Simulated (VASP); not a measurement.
A run of VASP 6.6.1 is set up as follows.

File INCAR:

```
ALGO     = Normal         # electronic algorithm
EDIFF    = 1E-6           # SCF threshold, eV
ENCUT    = 400            # plane-wave cutoff, eV
GGA      = PS             # functional
GGA_COMPAT= False        
ISIF     = 2              # what is computed and relaxed
ISMEAR   = -1             # smearing method
LASPH    = True           # aspherical terms in the spheres
LCHARG   = True           # write CHGCAR
LELF     = True           # ELF
LREAL    = False          # projectors in reciprocal space
LVHAR    = True         
LWAVE    = False          # write WAVECAR
NBANDS   = 48             # bands
NELM     = 120            # most SCF steps
PREC     = Accurate       # precision mode
SIGMA    = 0.05           # smearing width, eV
```

The input KPOINTS:

```
k-points
0
Gamma
  2 2 2
```

Contents of POSCAR:

```
Au
1.0
    0.0000000000      4.0700000000      4.0700000000
    4.0700000000      0.0000000000      4.0700000000
    4.0700000000      4.0700000000      0.0000000000
Au
7
Direct
    0.0000000000      0.0000000000      0.0000000000
    0.0000000000      0.5000000000      0.0000000000
    0.0000000000      0.5000000000      0.5000000000
    0.5000000000      0.0000000000      0.0000000000
    0.5000000000      0.0000000000      0.5000000000
    0.5000000000      0.5000000000      0.0000000000
    0.5000000000      0.5000000000      0.5000000000
```

Potentials or basis: VASP PAW PBE potentials, release 64 (Au).

Launch:

```sh
$ cat potpaw_PBE.64/Au/POTCAR > POTCAR
$ mpirun -np 1 vasp_std > vasp.out
```

Question: Predict the band gap on the k mesh.

Answer: Zero (an odd number of electrons rules out a gap without spin polarisation).

Question: Predict the pressure.

Answer: -4.3 GPa.

Caveat: the k points lie up to 0.67 Å⁻¹ apart, too coarse for converged energies and pressures of a metal; the PAW data sets were made with another functional, which shifts forces and pressure a little; spin-orbit coupling is left out, which moves the levels of the heavy elements.

Cost: the PBEsol single point behind this (7 atoms in its input) took 29 s of wall time on one MPI rank of Intel Xeon 8481C. The host was shared with other jobs.
